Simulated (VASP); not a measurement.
Here is a VASP 6.6.1 calculation.

Contents of INCAR:

```
SYSTEM = WF3
ALGO = Normal ; EDIFF = 1E-6
ENCUT = 600 ; GGA = PE
GGA_COMPAT = .FALSE. ; ISIF = 2
ISMEAR = 0 ; LASPH = .TRUE.
LCHARG = .TRUE. ; LELF = .TRUE.
LREAL = .FALSE. ; LVHAR = .TRUE.
LWAVE = .FALSE. ; NBANDS = 45
NELM = 120 ; PREC = Accurate
SIGMA = 0.2
```

KPOINTS

```
k-points
0
G
  3 3 4
  0 0 0
```

The input POSCAR:

```
WF3
1.0
    5.7441065509      0.0000000000      0.0000000000
    0.0000000000      5.7441065509      0.0000000000
    0.0000000000      0.0000000000      4.0740134972
W F
2 6
Direct
    0.5000000000      0.0000000000      1.0000414734
    0.0000000000      0.5000000000     -0.0000414734
    0.2500000000      0.7500000000      0.0000000000
    0.7500000000      0.7500000000      0.0000000000
    0.7500000000      0.2500000000      0.0000000000
    0.2500000000      0.2500000000      0.0000000000
    0.5000000000      0.0000000000      0.5000539975
    0.0000000000      0.5000000000      0.4999460025
```

Potentials or basis: VASP PAW PBE potentials, release 64 (W_sv, F).

Launch:

```bash
$ cat potpaw_PBE.64/W_sv/POTCAR potpaw_PBE.64/F/POTCAR > POTCAR
$ mpirun -np 1 vasp_std > vasp.out
```

Problem. Estimate the band gap on the k mesh.

Solution. Zero (bands 35 and 36 overlap by 0.58 eV).

Problem. Predict the pressure.

Solution. 1.3 GPa.

Stress tensor (GPa, compression positive):
```
1.44 0.00 0.00
0.00 1.44 0.00
0.00 0.00 0.93
```

Caveat: the k points lie up to 0.39 Å⁻¹ apart, too coarse for converged energies and pressures of a metal; spin-orbit coupling is left out, which moves the levels of the heavy elements.

The PBE single point behind this (8 atoms in its input) needed 79 s on one MPI rank of Intel Xeon 8481C. The host was shared with other jobs, which can slow a run.
